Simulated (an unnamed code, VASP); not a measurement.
**ScAl3: VASP beside the unnamed code**

Contents of INCAR:

```
SYSTEM = ScAl3
  PREC = Accurate
  ENCUT = 600
  EDIFF = 1E-7
  ISMEAR = 0
  SIGMA = 0.1
  LREAL = .False.
  LASPH = .True.
  NELM = 100
  ALGO = Fast
  ISIF = 3
  LWAVE = .False.
  LCHARG = .False.
  GGA = CA
  IBRION = 2
  NSW = 80
  EDIFFG = -0.003
```

KPOINTS

```
Automatic mesh
0
Gamma
  4 4 4
  0 0 0
```

The input POSCAR:

```
ScAl3
1.0
    4.1000000000      0.0000000000      0.0000000000
    0.0000000000      4.1000000000      0.0000000000
    0.0000000000      0.0000000000      4.1000000000
Al Sc
3 1
Direct
    0.0000000000      0.5000000000      0.5000000000
    0.5000000000      0.0000000000      0.5000000000
    0.5000000000      0.5000000000      0.0000000000
    0.0000000000      0.0000000000      0.0000000000
```

Input for the unnamed code:

```yaml
crystal:
  lattice:
    - [4.1, 0.0, 0.0]
    - [0.0, 4.1, 0.0]
    - [0.0, 0.0, 4.1]
  atoms:
    - { symbol: Al, position: [0.0, 0.5, 0.5] }
    - { symbol: Al, position: [0.5, 0.0, 0.5] }
    - { symbol: Al, position: [0.5, 0.5, 0.0] }
    - { symbol: Sc, position: [0.0, 0.0, 0.0] }
scf:
  occupations: { method: gaussian, width: 0.1 }
output:
  forces: true
  stress: true
  eigenvalues: true
  write_density: true
  write_potential: true
  elf: true
  volumetric_format: npy
kpoints:
  mp_grid: { grid: [4, 4, 4] }
hamiltonian:
  xc: lda
relax:
  f_tol: 0.003
  max_steps: 60
  cell: { stress_tol: 0.02 }
```

Alike in both runs: task relaxation of cell and atoms; functional LDA; k mesh 4 × 4 × 4; occupations gaussian, width 0.1 eV; no spin polarisation.

|  | VASP | unnamed code |
| --- | --- | --- |
| version | VASP 6.6.1 | unnamed code |
| potentials or method | VASP PAW LDA potentials, release 64 (Al, Sc_sv) | scalar-relativistic, plane waves, PAW |
| plane-wave cutoff (eV) | 600 | 420 |
| valence electrons in the cell | 20 | 20 |

The unnamed code gave:

| Property | Result |
| --- | --- |
| gap on the k mesh at the Fermi level, each at its own relaxed structure (eV) | none |
| relaxed volume (Å³/atom) | 16.39 |
| relaxed length of the cell vector where the two differ most in proportion (Å) | 4.033 |

Task: Which values does VASP return?

Result: gap on the k mesh at the Fermi level, each at its own relaxed structure (eV): none; relaxed volume (Å³/atom): 16.42; relaxed length of the cell vector where the two differ most in proportion (Å): 4.035.

LDA's correlation is that of Perdew and Zunger in VASP and of Perdew and Wang (1992) in the unnamed code. A gap of «none» marks a metal or a gap that the smearing closes.

The k mesh is coarse, so the values compare programs but aren't converged.

How long it took:

- unnamed code: 3.7 s of wall time on 4 threads of an Intel Xeon Platinum 8259CL (Skylake/Cascade Lake), started by `dft run input.yaml --threads 4 --pin off --max-ram 8192MiB --backend cpu --events-out ev --progress --plain --runs-dir out`.

Each run was timed once on a shared host, so it is rough. The unnamed code's time covers its whole relaxation, of 7 steps. The unnamed code was a development build. These times show the scale of the cost.
